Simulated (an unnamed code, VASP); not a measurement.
**Two plane-wave programs on GaP**

```
Ga P
1.0
     0.00000    2.49704    3.24615
     2.49704    0.00000    3.24615
     2.49704    2.49704    0.00000
Ga P
1 1
Cartesian
  0.0000 0.0000 0.0000
  3.7456 3.7456 4.8692
```

Alike in both runs: task single point; functional r2SCAN; k mesh 10 × 10 × 10; occupations gaussian, width 0.05 eV; no spin polarisation.

|  | VASP | unnamed code |
| --- | --- | --- |
| version | VASP 6.6.1 | unnamed code |
| potentials or method | VASP PAW PBE potentials, release 64 (Ga_d, P) | scalar-relativistic, plane waves, PAW |
| plane-wave cutoff (eV) | 520 | 500 |
| valence electrons in the cell | 18 | 18 |

```tsv
	VASP	unnamed code	unnamed code less VASP
gap on the k mesh at the Fermi level (eV)	none	none	-
pressure (GPa)	-0.7	-0.6	+0.05
traceless stress, the component that is largest in VASP (GPa)	-20.31	-20.30	+0.012
```

VASP's potentials were made for PBE, not for r2SCAN. A gap of «none» marks a metal or a gap that the smearing closes. The functional is the same, so the differences come from potentials, cutoffs and numerics.
